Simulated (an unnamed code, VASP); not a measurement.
# Two plane-wave programs on La2Cu2Se2O3

Contents of INCAR:

```
PREC = Accurate
ENCUT = 520
EDIFF = 1E-7
ISMEAR = -1
SIGMA = 0.1
LREAL = F
LASPH = T
NELM = 60
ALGO = Normal
ISIF = 2
LWAVE = F
LCHARG = F
GGA = PE
NBANDS = 47
```

File KPOINTS:

```
Automatic mesh
0
Gamma
  5 5 5
```

File POSCAR:

```
La2Cu2Se2O3
1.0
    0.0000000000      4.0946830000      0.0000000000
    4.0946830000      0.0000000000      0.0000000000
    2.0473410000      2.0473410000     -9.2684830000
La Cu O Se
2 2 3 2
Direct
    0.6834400000      0.6834400000      0.6331200000
    0.3165600000      0.3165600000      0.3668800000
    0.0000000000      0.5000000000      0.0000000000
    0.5000000000      0.0000000000      0.0000000000
    0.2500000000      0.7500000000      0.5000000000
    0.7500000000      0.2500000000      0.5000000000
    0.5000000000      0.5000000000      0.0000000000
    0.0951600000      0.0951600000      0.8096800000
    0.9048400000      0.9048400000      0.1903200000
```

Input for the unnamed code:

```yaml
crystal:
  lattice:
    - [0.0, 4.094683, 0.0]
    - [4.094683, 0.0, 0.0]
    - [2.047341, 2.047341, -9.268483]
  atoms:
    - { symbol: La, position: [0.68344, 0.68344, 0.63312] }
    - { symbol: La, position: [0.31656, 0.31656, 0.36688] }
    - { symbol: Cu, position: [0.0, 0.5, 0.0] }
    - { symbol: Cu, position: [0.5, 0.0, 0.0] }
    - { symbol: O, position: [0.25, 0.75, 0.5] }
    - { symbol: O, position: [0.75, 0.25, 0.5] }
    - { symbol: O, position: [0.5, 0.5, 0.0] }
    - { symbol: Se, position: [0.09516, 0.09516, 0.80968] }
    - { symbol: Se, position: [0.90484, 0.90484, 0.19032] }
  symmetry: { tolerance: 0.0003 }
kpoints:
  mp_grid: { grid: [5, 5, 5], shift: [0, 0, 0] }
magnetization:
  spin_polarized: false
scf:
  occupations: { method: fermi_dirac }
hamiltonian:
  pseudopotentials: { kind: paw }
  xc: pbe
basis:
  ecutwfc: 420
output:
  forces: true
  stress: true
  eigenvalues: true
  write_density: true
  write_potential: true
  elf: true
  volumetric_format: npy
```

Alike in both runs: task single point; functional PBE; k mesh 5 × 5 × 5; no spin polarisation.

|  | VASP | unnamed code |
| --- | --- | --- |
| version | VASP 6.6.1 | unnamed code |
| potentials or method | VASP PAW PBE potentials, release 64 (La, Cu, O, Se) | PAW plane waves |
| plane-wave cutoff (eV) | 520 | 420 |
| occupations | fermi-dirac, width 0.1 eV | fermi-dirac |
| valence electrons in the cell | 74 | 110 |

```csv
,VASP,unnamed code,unnamed code less VASP
gap on the k mesh at the Fermi level (eV),none,none,-
pressure (GPa),-0.9,-0.9,+0.02
"traceless stress, the component that is largest in VASP (GPa)",-0.51,-0.43,+0.077
rms of the force components (eV/Å),0.028,0.034,+0.0058
```

Atom by atom the forces differ by 0.006 eV/Å (rms over components). A gap of «none» marks a metal or a gap that the smearing closes. VASP's potentials hold 74 valence electrons a cell and the unnamed code's 110, so a difference there can come from the potentials and not from the codes.

Spin-orbit coupling is off throughout.

How long it took:

|  | unnamed code | VASP |
| --- | --- | --- |
| wall time | 21 s | not given |
| run on | 1 thread | 1 core |
| processor | Arm Neoverse V1 | Intel Xeon Platinum 8488C (Sapphire Rapids) |
| launch command | `dft run input.yaml --threads 1 --pin off --max-ram 2560MiB --backend cpu --events-out ev --progress --plain --runs-dir out` | `mpirun -np 1 vasp_std > vasp.out` |

Each run was timed once on a shared host, so it is rough. A time includes anything else that the run computed. The unnamed code was a development build. These times show the scale of the cost.
